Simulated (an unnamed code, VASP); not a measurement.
Given: the input of a run of the unnamed code on Ag2O.

File input.yaml:

```yaml
crystal:
  lattice:
    - [4.7492459437, 0.0, 0.0]
    - [0.0, 4.7492459437, 0.0]
    - [0.0, 0.0, 4.7492459437]
  atoms:
    - { symbol: Ag, position: [0.75, 0.25, 0.75] }
    - { symbol: Ag, position: [0.75, 0.75, 0.25] }
    - { symbol: Ag, position: [0.25, 0.75, 0.75] }
    - { symbol: Ag, position: [0.25, 0.25, 0.25] }
    - { symbol: O, position: [0.5, 0.5, 0.5] }
    - { symbol: O, position: [0.0, 0.0, 0.0] }
hamiltonian:
  xc: pbe
  pseudopotentials: { kind: paw }
kpoints:
  mp_grid: { grid: [6, 6, 6] }
scf:
  occupations: { method: fermi_dirac, width: 0.05 }
output:
  forces: true
  stress: true
  eigenvalues: true
```

Potentials or basis: unnamed-code PAW.

Command:

```bash
$ dft run input.yaml --threads 2 --pin off --max-ram 5120MiB --backend cpu --events-out ev --progress --plain --runs-dir out
```

Question: Set up the same calculation for VASP 6.6.1. Potentials there: VASP PAW PBE potentials, release 64 (Ag, O).

Answer: As run (the cutoff follows the program's own potentials):

File INCAR:

```
PREC     = Accurate       # precision mode
ENCUT    = 600            # plane-wave cutoff, eV
EDIFF    = 1E-6           # SCF threshold, eV
ISMEAR   = -1             # smearing method
SIGMA    = 0.05           # smearing width, eV
LREAL    = False          # projectors in reciprocal space
LASPH    = True           # aspherical terms in the spheres
NELM     = 120            # most SCF steps
ALGO     = Normal         # electronic algorithm
ISIF     = 2              # what is computed and relaxed
LWAVE    = False          # write WAVECAR
LCHARG   = True           # write CHGCAR
GGA      = PE             # functional
LELF     = True           # ELF
LVHAR    = True         
NBANDS   = 37             # bands
GGA_COMPAT= False
```

Contents of KPOINTS:

```
Automatic mesh
0
Gamma
  6 6 6
```

Contents of POSCAR:

```
Ag2O
1.0
    4.7492459437      0.0000000000      0.0000000000
    0.0000000000      4.7492459437      0.0000000000
    0.0000000000      0.0000000000      4.7492459437
Ag O
4 2
Direct
    0.7500000000      0.2500000000      0.7500000000
    0.7500000000      0.7500000000      0.2500000000
    0.2500000000      0.7500000000      0.7500000000
    0.2500000000      0.2500000000      0.2500000000
    0.5000000000      0.5000000000      0.5000000000
    0.0000000000      0.0000000000      0.0000000000
```

Potentials or basis: VASP PAW PBE potentials, release 64 (Ag, O).

Launch:

```bash
$ cat potpaw_PBE.64/Ag/POTCAR potpaw_PBE.64/O/POTCAR > POTCAR
$ mpirun -np 1 vasp_std > vasp.out
```

Both were run:

|  | VASP | unnamed code | unnamed code less VASP |
| --- | --- | --- | --- |
| pressure (GPa) | 2.9 | 3.1 | +0.20 |

VASP's potentials hold 56 valence electrons a cell and the unnamed code's 88, so a difference there can come from the potentials and not from the codes.

Time and hardware:

|  | unnamed code | VASP |
| --- | --- | --- |
| wall time | 2.6 s | not given |
| run on | 2 threads | 1 core |
| processor | Arm Neoverse V1 | Intel Xeon 8259CL |
| launch command | `dft run input.yaml --threads 2 --pin off --max-ram 5120MiB --backend cpu --events-out ev --progress --plain --runs-dir out` | `mpirun -np 1 vasp_std > vasp.out` |

Each time is that of a single run on a shared host, so it is rough. A time includes anything else that the run computed. The unnamed code was a development build.
